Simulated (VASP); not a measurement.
# Mn (P6/mmm) in VASP: a series of runs, part 2 of 2

VASP 6.6.1. The steps go on from the part before.

## (5) Relaxation of cell and atoms, LDA

This run uses another cell than the first one, of 11.75 Å³/atom.

INCAR

```
SYSTEM = Mn
PREC     = Accurate       ! precision mode
ENCUT    = 600            ! plane-wave cutoff, eV
EDIFF    = 1E-7           ! SCF threshold, eV
ISMEAR   = -1             ! smearing method
SIGMA    = 0.1            ! smearing width, eV
LREAL    = .FALSE.        ! projectors in reciprocal space
LASPH    = .TRUE.         ! aspherical terms in the spheres
NELM     = 80             ! most SCF steps
ALGO     = Normal         ! electronic algorithm
ISIF     = 3              ! what is computed and relaxed
LWAVE    = .FALSE.        ! write WAVECAR
LCHARG   = .FALSE.        ! write CHGCAR
IBRION   = 2              ! ionic algorithm
NSW      = 80             ! ionic steps
EDIFFG   = -0.01          ! ionic threshold
```

KPOINTS

```
Automatic mesh
0
G
  9 9 13
  0 0 0
```

POSCAR

```
Mn
1.0
    4.0493320461      0.0000000000      0.0000000000
   -2.0246660230      3.5068244202      0.0000000000
    0.0000000000      0.0000000000      2.4822405442
Mn
3
Direct
    0.0000000000      0.0000000000      0.0000000000
    0.3333333333      0.6666666667      0.5000000000
    0.6666666667      0.3333333333      0.5000000000
```

Potentials or basis: VASP PAW LDA potentials, release 64 (Mn_pv).

Launch:

```console
cat potpaw_LDA.64/Mn_pv/POTCAR > POTCAR
mpirun -np 1 vasp_std > vasp.out
```

OUTCAR:

```text
SYSTEM = Mn
   PREC = Accurate
   ENCUT = 600
   EDIFF = 1E-7
   ISMEAR = -1
   LREAL = .FALSE.
   LASPH = .TRUE.
   NELM = 80
   ISIF = 3
   IBRION = 2
   NSW = 80
   EDIFFG = -0.01

 ion  position               nearest neighbor table
   1  0.000  0.000  0.000-   2 2.65   3 2.65   2 2.65   3 2.65   2 2.65   2 2.65   3 2.65   3 2.65
                             3 2.65   3 2.65   2 2.65   2 2.65
   2  0.333  0.667  0.500-   3 2.34   3 2.34   3 2.34   1 2.65   1 2.65   1 2.65   1 2.65   1 2.65
                             1 2.65
   3  0.667  0.333  0.500-   2 2.34   2 2.34   2 2.34   1 2.65   1 2.65   1 2.65   1 2.65   1 2.65
                             1 2.65

  LATTYP: Found a hexagonal cell.
 ALAT       =     4.0493320461
 C/A-ratio  =     0.6130000000

  Lattice vectors:

 A1 = (   4.0493320461,   0.0000000000,   0.0000000000)
 A2 = (  -2.0246660230,   3.5068244202,   0.0000000000)
 A3 = (   0.0000000000,   0.0000000000,   2.4822405442)

[... 917 lines left out ...]

[... ionic steps 4 to 7 ...]

--------------------------------------- Ionic step        8  -------------------------------------------

 number of electron      38.9999995 magnetization

------------------------ aborting loop because EDIFF is reached ----------------------------------------
[... 69 lines left out ...]
--------------------------------------- Ionic step       10  -------------------------------------------

 number of electron      38.9999995 magnetization

 Free energy of the ion-electron system (eV)
  ---------------------------------------------------
  ext. energy  EPLUGINS =         0.00000000
  ---------------------------------------------------
  free energy    TOTEN  =       -30.37286220 eV

  energy without entropy =      -30.26589945  energy(sigma->0) =      -30.31938082

 E-fermi :  11.1148     XC(G=0): -14.7216

 val. band max:       11.1140946555   @ k =   0.2222   0.1111   0.2308
 cond. band min:      11.1156414838   @ k =   0.1111  -0.0000   0.2308
 fundamental gap:      0.0015468283
 Fermi energy:        11.1148338933

 k-point     1 :       0.0000    0.0000    0.0000
  band No.  band energies     occupation
      1     -36.8242      2.00000
      2     -36.8242      2.00000
      3     -36.4296      2.00000
      4     -36.4296      2.00000
      5     -36.2589      2.00000
      6     -36.0232      2.00000
[... 645 lines left out ...]
  FREE ENERGIE OF THE ION-ELECTRON SYSTEM (eV)
  ---------------------------------------------------
  free  energy   TOTEN  =       -30.3728621980 eV

  energy  without entropy=      -30.2658994505  energy(sigma->0) =      -30.31938082

 reached required accuracy - stopping structural energy minimisation
```

CONTCAR:

```text
Mn
   1.00000000000000
     3.8214358857039747   -0.0000000000032174    0.0000000000000000
    -1.9107179428075880    3.3094605558873069   -0.0000000000000000
     0.0000000000000000    0.0000000000000000    2.4020507916072988
  Mn
     3
Direct
     0.0000000000000000    0.0000000000000000    0.0000000000000000
     0.3333333332999970    0.6666666667000030    0.5000000000000000
     0.6666666667000030    0.3333333332999970    0.5000000000000000

  0.00000000E+00  0.00000000E+00  0.00000000E+00
  0.00000000E+00  0.00000000E+00  0.00000000E+00
  0.00000000E+00  0.00000000E+00  0.00000000E+00
```

Run time: 2.5 min. Hardware: 1 thread of Intel Xeon 6975P-C (Granite Rapids), shared host; peak memory 0.19 GiB.

What came out:

```yaml
Free_energy: -30.3729 eV
Relaxed_volume: 10.13 Å³/atom
Relaxed_cell: a = 3.821 Å, b = 3.821 Å, c = 2.402 Å, α = 90.00°, β = 90.00°, γ = 120.00°
Space_group_after_relaxing_to_0.1_Å: P6/mmm (No. 191)
Pressure_after_relaxing: 0.0 GPa
```

Stress tensor (GPa, compression positive):
```
-0.03  0.00  0.00
 0.00 -0.03  0.00
 0.00  0.00  0.08
```

Final structure:
```
Mn
1.0
     3.82144    0.00000    0.00000
    -1.91072    3.30946    0.00000
     0.00000    0.00000    2.40205
Mn
3
Direct
  0.00000 0.00000 0.00000
  0.33333 0.66667 0.50000
  0.66667 0.33333 0.50000
```

Caveat: the highest band is partly filled, so the run has too few bands; the run has no spin polarisation. Spin polarisation is off, so any magnetic state and its effect on volume and gap are missing.

## (6) Overview

| task | cell | k mesh | cutoff (eV) | gap on the mesh (eV) | pressure (GPa) |
| --- | --- | --- | --- | --- | --- |
| single point | a = 3.869, b = 3.869, c = 2.434 Å, angles 90.0, 90.0, 120.0°, 3 atoms | 11 × 11 × 15 | 520 | none | -11.2 |
| single point | a = 3.918, b = 3.918, c = 2.465 Å, angles 90.0, 90.0, 120.0°, 3 atoms | 11 × 11 × 15 | 520 | none | -20.7 |
| single point | a = 3.965, b = 3.965, c = 2.495 Å, angles 90.0, 90.0, 120.0°, 3 atoms | 11 × 11 × 15 | 520 | none | -28.2 |
| relaxation of cell and atoms | relaxed from a = 4.049, b = 4.049, c = 2.482 Å, angles 90.0, 90.0, 120.0°, 3 atoms | 9 × 9 × 13 | 600 | - | 0.0 |

Alike in all rows: level LDA; potentials or basis VASP PAW LDA potentials, release 64 (Mn_pv); no spin polarisation; smearing fermi-dirac 0.1 eV.

Caveats: the run has no spin polarisation; the cell stands under tension (at least some runs); the highest band is partly filled, so the run has too few bands (at least some runs).

Total energies depend on the potentials used, so only differences within one code and one set of settings carry meaning.
